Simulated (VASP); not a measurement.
# Cu2O (Pn-3m) in VASP: a series of runs

Runs on Cu2O. Level: r2SCAN+D4. Tasks: single point.

Everything below comes from runs of VASP 6.6.1. Logs are shortened: lines on timing, memory, paths and dates and some standing lists are left out, and cuts for length are marked.

**1. The cell of the first run**

The structure is cubic, space group Pn-3m (No. 224). Conventional cell: a = 4.173 Å, b = 4.173 Å, c = 4.173 Å, α = 90.00°, β = 90.00°, γ = 90.00°. Within 2.4 Å of Cu (site symmetry -3m) lie 2 O at 1.81 Å. O (site symmetry -43m) has 4 Cu at 1.81 Å within 2.4 Å.

**2. Single point, r2SCAN+D4**

POSCAR

```
Cu2O
1.0
    4.1730368231      0.0000000000      0.0000000000
    0.0000000000      4.1730368231      0.0000000000
    0.0000000000      0.0000000000      4.1730368231
Cu O
4 2
Direct
    0.7500000000      0.2500000000      0.7500000000
    0.7500000000      0.7500000000      0.2500000000
    0.2500000000      0.7500000000      0.7500000000
    0.2500000000      0.2500000000      0.2500000000
    0.5000000000      0.5000000000      0.5000000000
    0.0000000000      0.0000000000      0.0000000000
```

INCAR.step1

```
ALGO = Normal ; EDIFF = 1E-5
ENCUT = 660 ; GGA = PE
GGA_COMPAT = False ; ISMEAR = -1
LASPH = True ; LCHARG = False
LREAL = False ; LWAVE = True
NBANDS = 37 ; NELM = 120
PREC = Accurate ; SIGMA = 0.05
```

INCAR.step2

```
ALGO = Normal ; EDIFF = 1E-6
ENCUT = 660 ; GGA_COMPAT = False
ISIF = 2 ; ISMEAR = -1
ISTART = 1 ; IVDW = 13
LASPH = True ; LCHARG = False
LMIXTAU = True ; LREAL = False
LWAVE = False ; METAGGA = R2SCAN
NBANDS = 37 ; NELM = 120
PREC = Accurate ; SIGMA = 0.05
VDW_A1 = 0.51559235 ; VDW_A2 = 5.77342911
VDW_S6 = 1.0 ; VDW_S8 = 0.6018749
```

KPOINTS

```
k-points
0
Gamma
  6 6 6
```

Potentials or basis: VASP PAW PBE potentials, release 64 (Cu, O).

The run is started by

```console
$ cat potpaw_PBE.64/Cu/POTCAR potpaw_PBE.64/O/POTCAR > POTCAR
$ cp INCAR.step1 INCAR
$ mpirun -np 1 vasp_std > vasp.out
$ cp INCAR.step2 INCAR
$ mpirun -np 1 vasp_std > vasp.out
```

OUTCAR:

```text
EDIFF = 1E-6
   ENCUT = 660
   ISIF = 2
   ISMEAR = -1
   ISTART = 1
   IVDW = 13
   LASPH = True
   LREAL = False
   METAGGA = R2SCAN
   NELM = 120
   PREC = Accurate

 ion  position               nearest neighbor table
   1  0.750  0.250  0.750-   5 1.81   6 1.81
   2  0.750  0.750  0.250-   5 1.81   6 1.81
   3  0.250  0.750  0.750-   5 1.81   6 1.81
   4  0.250  0.250  0.250-   5 1.81   6 1.81
   5  0.500  0.500  0.500-   1 1.81   2 1.81   3 1.81   4 1.81
   6  0.000  0.000  0.000-   1 1.81   2 1.81   3 1.81   4 1.81

  LATTYP: Found a simple cubic cell.
 ALAT       =     4.1730368231

  Lattice vectors:

 A1 = (   4.1730368231,   0.0000000000,   0.0000000000)
 A2 = (   0.0000000000,   4.1730368231,   0.0000000000)
 A3 = (   0.0000000000,   0.0000000000,   4.1730368231)

Analysis of symmetry for initial positions (statically):
=====================================================================
 Subroutine PRICEL returns:
 Original cell was already a primitive cell.

 Routine SETGRP: Setting up the symmetry group for a
 simple cubic supercell.

 Subroutine GETGRP returns: Found 48 space group operations
 (whereof 24 operations were pure point group operations)
 out of a pool of 48 trial point group operations.

The static configuration has the point symmetry T_d .
 The point group associated with its full space group is O_h .

Analysis of symmetry for dynamics (positions and initial velocities):
=====================================================================
 Subroutine PRICEL returns:
 Original cell was already a primitive cell.

 Routine SETGRP: Setting up the symmetry group for a
 simple cubic supercell.

 Subroutine GETGRP returns: Found 48 space group operations
 (whereof 24 operations were pure point group operations)
 out of a pool of 48 trial point group operations.

The dynamic configuration has the point symmetry T_d .
 The point group associated with its full space group is O_h .

 Subroutine INISYM returns: Found 48 space group operations
 (whereof 24 operations are pure point group operations),
 and found     1 'primitive' translations

----------------------------------------------------------------------------------------

                                     Primitive cell

  volume of cell :      72.6702

  direct lattice vectors                    reciprocal lattice vectors
     4.173036823  0.000000000  0.000000000     0.239633639  0.000000000  0.000000000
     0.000000000  4.173036823  0.000000000     0.000000000  0.239633639  0.000000000
[... 93 lines left out ...]
   NFREE  =      0    steps in history (QN), initial steepest desc. (CG)
   ISIF   =      2    stress and relaxation
   ISYM   =      2    0-nonsym 1-usesym 2-fastsym
   POTIM  = 0.5000    time-step for ionic-motion
   TEBEG  =    0.0;   TEEND  =   0.0 temperature during run
   PSTRESS=    0.0 pullay stress
   NELECT =      56.0000    total number of electrons
   NUPDOWN=      -1.0000    fix difference up-down
   EMIN   =  10.00;   EMAX   =-10.00  energy-range for DOS
   EFERMI =   0.00;   METHOD = LEGACY
   ISMEAR =    -1;   SIGMA  =   0.05  broadening in eV -4-tet -1-fermi 0-gaus
   EFERMI_NEDOS =   21; number of points for ismear=-14 and -15
   IALGO  =     38    algorithm
   IMIX   =      4    mixing-type and parameters
     AMIX     =   0.40;   BMIX     =  1.00
     AMIX_MAG =   1.60;   BMIX_MAG =  1.00
  volume/ion in A,a.u.               =      12.11        81.73
  Fermi-wavevector in a.u.,A,eV,Ry     =   1.500901  2.836291 30.649883  2.252703
  Thomas-Fermi vector in A             =   2.612341
   LORBIT       =      0    0 simple, 1 ext, 2 COOP (PROOUT), +10 PAW based schemes
   METAGGA = R2SCAN    functional components
   LHFCALC =     F    Hartree Fock is set to
   AEXX    =    0.0000 exact exchange contribution
   IVDW    =    13    specifies the selected vdW correction
   LEPSILON=     F    determine dielectric tensor
   LRPA    =     F    only Hartree local field effects (RPA)
 non-spin polarized calculation
  energy-cutoff  :      660.00
  volume of cell :       72.67
 maximum number of plane-waves:      2826
 NGX is ok and might be reduce to    36
   NGX = 17   NGY = 17   NGZ = 17

 number of electron      56.0000070 magnetization

 Free energy of the ion-electron system (eV)
  ---------------------------------------------------
  ext. energy  EPLUGINS =         0.00000000
  ---------------------------------------------------
  free energy    TOTEN  =       -58.10183489 eV

  energy without entropy =      -58.10183215  energy(sigma->0) =      -58.10183352

 E-fermi :   5.8205     XC(G=0): -12.0108

 val. band max:        5.3161826109   @ k =   0.0000   0.0000   0.0000
 cond. band min:       6.2326746572   @ k =   0.0000   0.0000   0.0000
 fundamental gap:      0.9164920463
 Fermi energy:         5.8205113935

 k-point     1 :       0.0000    0.0000    0.0000
  band No.  band energies     occupation
      1     -16.5281      2.00000
      2     -15.6980      2.00000
      3      -2.7062      2.00000
      4      -2.7062      2.00000
      5      -2.7062      2.00000
      6      -0.0684      2.00000
[... 789 lines left out ...]
     36      14.2668      0.00000
     37      20.3002      0.00000

------------------------ aborting loop because EDIFF is reached ----------------------------------------

  DFT-D4 for vdW energy calculation

  Edisp (eV):   -0.77986

  FORCE on cell =-STRESS in cart. coord.  units (eV):
  Direction    XX          YY          ZZ          XY          YZ          ZX
  --------------------------------------------------------------------------------------
  -------------------------------------------------------------------------------------
  Total       3.24480     3.24480     3.24480    -0.00000     0.00000    -0.00000
  in kB      71.53874    71.53874    71.53874    -0.00000     0.00000    -0.00000
  external pressure =       71.54 kB  Pullay stress =        0.00 kB

 VOLUME and BASIS-vectors are now :
 -----------------------------------------------------------------------------
  energy-cutoff  :      660.00
  volume of cell :       72.67
      direct lattice vectors                 reciprocal lattice vectors
     4.173036823  0.000000000  0.000000000     0.239633639  0.000000000  0.000000000
     0.000000000  4.173036823  0.000000000     0.000000000  0.239633639  0.000000000
     0.000000000  0.000000000  4.173036823     0.000000000  0.000000000  0.239633639

 POSITION                                       TOTAL-FORCE (eV/Angst)
 -----------------------------------------------------------------------------------
      3.12978      1.04326      3.12978        -0.000000     -0.000000      0.000000
      3.12978      3.12978      1.04326        -0.000000      0.000000     -0.000000
      1.04326      3.12978      3.12978        -0.000000      0.000000      0.000000
      1.04326      1.04326      1.04326         0.000000     -0.000000      0.000000
      2.08652      2.08652      2.08652         0.000000     -0.000000      0.000000
      0.00000      0.00000      0.00000         0.000000     -0.000000      0.000000
 -----------------------------------------------------------------------------------
    total drift:                                0.000000      0.000000      0.000000

  FREE ENERGIE OF THE ION-ELECTRON SYSTEM (eV)
  ---------------------------------------------------
  free  energy   TOTEN  =       -58.8816996299 eV

  energy  without entropy=      -58.8816968863  energy(sigma->0) =      -58.88169826
```

OUTCAR.step1:

```text
EDIFF = 1E-5
   ENCUT = 660
   GGA = PE
   ISMEAR = -1
   LASPH = True
   LREAL = False
[... 1030 lines left out ...]
      1.04326      1.04326      1.04326        -0.000000      0.000000      0.000000
      2.08652      2.08652      2.08652         0.000000     -0.000000      0.000000
      0.00000      0.00000      0.00000         0.000000     -0.000000      0.000000
 -----------------------------------------------------------------------------------
    total drift:                                0.000000      0.000000      0.000000

  FREE ENERGIE OF THE ION-ELECTRON SYSTEM (eV)
  ---------------------------------------------------
  free  energy   TOTEN  =       -27.0148210838 eV

  energy  without entropy=      -27.0147998322  energy(sigma->0) =      -27.01481046
```

Wall time 5.2 min (1 thread of Intel Xeon 8259CL, shared host); peak memory 0.25 GiB.

What came out:

```
Free energy                : -58.8817 eV
Pressure                   : 7.2 GPa
Band gap on the k mesh     : 0.92 eV
Dispersion energy per atom : -0.130 eV
```

Caveat: the cell stands under pressure; the PAW data sets were made with another functional, which shifts forces and pressure a little. A k mesh can miss the band edges.

**3. Single point, r2SCAN+D4**

This run uses another cell than the first one, of 12.37 Å³/atom.

Changes to POSCAR since step 2:

```diff
@@ -2,5 +2,5 @@
 1.0
-    4.1730368231      0.0000000000      0.0000000000
-    0.0000000000      4.1730368231      0.0000000000
-    0.0000000000      0.0000000000      4.1730368231
+    4.2024253747      0.0000000000      0.0000000000
+    0.0000000000      4.2024253747      0.0000000000
+    0.0000000000      0.0000000000      4.2024253747
 Cu O
```

INCAR.step1

```
PREC = Accurate
ENCUT = 660
ISMEAR = -1
SIGMA = 0.05
LREAL = F
LASPH = T
NELM = 120
NBANDS = 37
GGA = PE
ALGO = Normal
EDIFF = 1E-5
LWAVE = T
LCHARG = F
GGA_COMPAT = F
```

INCAR.step2

```
PREC = Accurate
ENCUT = 660
EDIFF = 1E-6
ISMEAR = -1
SIGMA = 0.05
LREAL = F
LASPH = T
NELM = 120
ALGO = Normal
ISIF = 2
LWAVE = F
LCHARG = F
METAGGA = R2SCAN
LMIXTAU = T
IVDW = 13
VDW_S6 = 1.0
VDW_S8 = 0.6018749
VDW_A1 = 0.51559235
VDW_A2 = 5.77342911
NBANDS = 37
ISTART = 1
GGA_COMPAT = F
```

KPOINTS

```
Automatic mesh
0
Gamma
  6 6 6
```

Potentials or basis: VASP PAW PBE potentials, release 64 (Cu, O).

The run is started by

```console
$ cat potpaw_PBE.64/Cu/POTCAR potpaw_PBE.64/O/POTCAR > POTCAR
$ cp INCAR.step1 INCAR
$ mpirun -np 1 vasp_std > vasp.out
$ cp INCAR.step2 INCAR
$ mpirun -np 1 vasp_std > vasp.out
```

OUTCAR:

```text
PREC = Accurate
   ENCUT = 660
   EDIFF = 1E-6
   ISMEAR = -1
   LREAL = F
   LASPH = T
   NELM = 120
   ISIF = 2
   METAGGA = R2SCAN
   IVDW = 13
   ISTART = 1

 ion  position               nearest neighbor table
   1  0.750  0.250  0.750-   5 1.82   6 1.82
   2  0.750  0.750  0.250-   5 1.82   6 1.82
   3  0.250  0.750  0.750-   5 1.82   6 1.82
   4  0.250  0.250  0.250-   5 1.82   6 1.82
   5  0.500  0.500  0.500-   1 1.82   2 1.82   3 1.82   4 1.82
   6  0.000  0.000  0.000-   1 1.82   2 1.82   3 1.82   4 1.82

  LATTYP: Found a simple cubic cell.
 ALAT       =     4.2024253747

  Lattice vectors:

 A1 = (   4.2024253747,   0.0000000000,   0.0000000000)
 A2 = (   0.0000000000,   4.2024253747,   0.0000000000)
 A3 = (   0.0000000000,   0.0000000000,   4.2024253747)

Analysis of symmetry for initial positions (statically):
=====================================================================
 Subroutine PRICEL returns:
 Original cell was already a primitive cell.

 Routine SETGRP: Setting up the symmetry group for a
 simple cubic supercell.

 Subroutine GETGRP returns: Found 48 space group operations
 (whereof 24 operations were pure point group operations)
 out of a pool of 48 trial point group operations.

The static configuration has the point symmetry T_d .
 The point group associated with its full space group is O_h .

Analysis of symmetry for dynamics (positions and initial velocities):
=====================================================================
 Subroutine PRICEL returns:
 Original cell was already a primitive cell.

 Routine SETGRP: Setting up the symmetry group for a
 simple cubic supercell.

 Subroutine GETGRP returns: Found 48 space group operations
 (whereof 24 operations were pure point group operations)
 out of a pool of 48 trial point group operations.

The dynamic configuration has the point symmetry T_d .
[... 122 lines left out ...]
     AMIX     =   0.40;   BMIX     =  1.00
     AMIX_MAG =   1.60;   BMIX_MAG =  1.00
  volume/ion in A,a.u.               =      12.37        83.47
  Fermi-wavevector in a.u.,A,eV,Ry     =   1.490405  2.816456 30.222699  2.221306
  Thomas-Fermi vector in A             =   2.603191
   LORBIT       =      0    0 simple, 1 ext, 2 COOP (PROOUT), +10 PAW based schemes
   METAGGA = R2SCAN    functional components
   LHFCALC =     F    Hartree Fock is set to
   AEXX    =    0.0000 exact exchange contribution
   IVDW    =    13    specifies the selected vdW correction
   LEPSILON=     F    determine dielectric tensor
   LRPA    =     F    only Hartree local field effects (RPA)
 non-spin polarized calculation
  energy-cutoff  :      660.00
  volume of cell :       74.22
 maximum number of plane-waves:      2897
 NGX is ok and might be reduce to    36
   NGX = 17   NGY = 17   NGZ = 17

 number of electron      56.0000052 magnetization

 Free energy of the ion-electron system (eV)
  ---------------------------------------------------
  ext. energy  EPLUGINS =         0.00000000
  ---------------------------------------------------
  free energy    TOTEN  =       -58.17191314 eV

  energy without entropy =      -58.17190861  energy(sigma->0) =      -58.17191087

 E-fermi :   5.5434     XC(G=0): -11.8815

 val. band max:        5.0646766163   @ k =   0.0000   0.0000   0.0000
 cond. band min:       5.9280186906   @ k =   0.0000   0.0000   0.0000
 fundamental gap:      0.8633420743
 Fermi energy:         5.5433642308

 k-point     1 :       0.0000    0.0000    0.0000
  band No.  band energies     occupation
      1     -16.5903      2.00000
      2     -15.8047      2.00000
      3      -2.7605      2.00000
      4      -2.7605      2.00000
      5      -2.7605      2.00000
      6      -0.1930      2.00000
[... 789 lines left out ...]
     36      13.7816      0.00000
     37      19.9045      0.00000

------------------------ aborting loop because EDIFF is reached ----------------------------------------

  DFT-D4 for vdW energy calculation

  Edisp (eV):   -0.76592

  FORCE on cell =-STRESS in cart. coord.  units (eV):
  Direction    XX          YY          ZZ          XY          YZ          ZX
  --------------------------------------------------------------------------------------
  -------------------------------------------------------------------------------------
  Total       1.77007     1.77007     1.77007     0.00000     0.00000     0.00000
  in kB      38.21208    38.21208    38.21208     0.00000     0.00000     0.00000
  external pressure =       38.21 kB  Pullay stress =        0.00 kB

 VOLUME and BASIS-vectors are now :
 -----------------------------------------------------------------------------
  energy-cutoff  :      660.00
  volume of cell :       74.22
      direct lattice vectors                 reciprocal lattice vectors
     4.202425375  0.000000000  0.000000000     0.237957825  0.000000000  0.000000000
     0.000000000  4.202425375  0.000000000     0.000000000  0.237957825  0.000000000
     0.000000000  0.000000000  4.202425375     0.000000000  0.000000000  0.237957825

 POSITION                                       TOTAL-FORCE (eV/Angst)
 -----------------------------------------------------------------------------------
      3.15182      1.05061      3.15182         0.000000     -0.000000     -0.000000
      3.15182      3.15182      1.05061         0.000000      0.000000     -0.000000
      1.05061      3.15182      3.15182         0.000000      0.000000      0.000000
      1.05061      1.05061      1.05061        -0.000000      0.000000      0.000000
      2.10121      2.10121      2.10121         0.000000     -0.000000     -0.000000
      0.00000      0.00000      0.00000         0.000000     -0.000000     -0.000000
 -----------------------------------------------------------------------------------
    total drift:                                0.000000      0.000000      0.000000

  FREE ENERGIE OF THE ION-ELECTRON SYSTEM (eV)
  ---------------------------------------------------
  free  energy   TOTEN  =       -58.9378287798 eV

  energy  without entropy=      -58.9378242583  energy(sigma->0) =      -58.93782652
```

OSZICAR.step1:

```text
N       E                     dE             d eps       ncg     rms          rms(c)
DAV:   1     0.591165875981E+03    0.59117E+03   -0.29052E+04  1480   0.289E+03
DAV:   2     0.766669724336E+02   -0.51450E+03   -0.48807E+03  1485   0.513E+02
DAV:   3    -0.257920145584E+02   -0.10246E+03   -0.96786E+02  1792   0.242E+02
DAV:   4    -0.332703671490E+02   -0.74784E+01   -0.73669E+01  2160   0.716E+01
DAV:   5    -0.333528774912E+02   -0.82510E-01   -0.82463E-01  2029   0.934E+00    0.187E+01
DAV:   6    -0.302001215015E+02    0.31528E+01   -0.51657E+01  1976   0.138E+02    0.121E+01
DAV:   7    -0.270843792450E+02    0.31157E+01   -0.13526E+01  1920   0.873E+01    0.311E+00
DAV:   8    -0.271572725098E+02   -0.72893E-01   -0.14347E+00  1834   0.690E+00    0.166E+00
DAV:   9    -0.271334900277E+02    0.23782E-01   -0.75215E-02  1987   0.374E+00    0.587E-01
DAV:  10    -0.271281940188E+02    0.52960E-02   -0.31610E-02  1990   0.270E+00    0.261E-01
DAV:  11    -0.271273299591E+02    0.86406E-03   -0.54817E-03  2318   0.900E-01    0.719E-02
DAV:  12    -0.271272650894E+02    0.64870E-04   -0.85942E-04  1995   0.299E-01    0.163E-02
DAV:  13    -0.271272722610E+02   -0.71716E-05   -0.71725E-05  1693   0.132E-01
   1 F= -.27127272E+02 E0= -.27127255E+02  d E =-.343188E-04
```

Run time: 5.4 min. Hardware: 1 thread of Intel Xeon 8259CL, shared host; peak memory 0.25 GiB.

What came out:

| Quantity | Value |
| --- | --- |
| Free energy | -58.9378 eV |
| Pressure | 3.8 GPa |
| Band gap on the k mesh | 0.86 eV |
| Dispersion energy per atom | -0.128 eV |

Levels at points of the mesh, in eV from the valence-band top:
| k point | band 25 | band 26 | band 27 | band 28 | band 29 | band 30 | band 31 | band 32 |
| --- | --- | --- | --- | --- | --- | --- | --- | --- |
| (0.00, 0.00, 0.00) | -1.75 | 0.00 | 0.00 | 0.00 | 0.86 | 1.36 | 1.36 | 8.72 |
| (0.50, 0.00, 0.00) | -1.35 | -1.35 | -0.41 | -0.41 | 2.63 | 2.63 | 4.52 | 4.52 |
| (0.50, 0.50, 0.00) | -1.37 | -1.37 | -0.70 | -0.70 | 2.23 | 2.23 | 4.25 | 4.25 |
| (0.50, 0.50, 0.50) | -0.97 | -0.63 | -0.63 | -0.63 | 2.68 | 2.68 | 2.68 | 5.41 |

Caveat: the cell stands under pressure; the PAW data sets were made with another functional, which shifts forces and pressure a little.
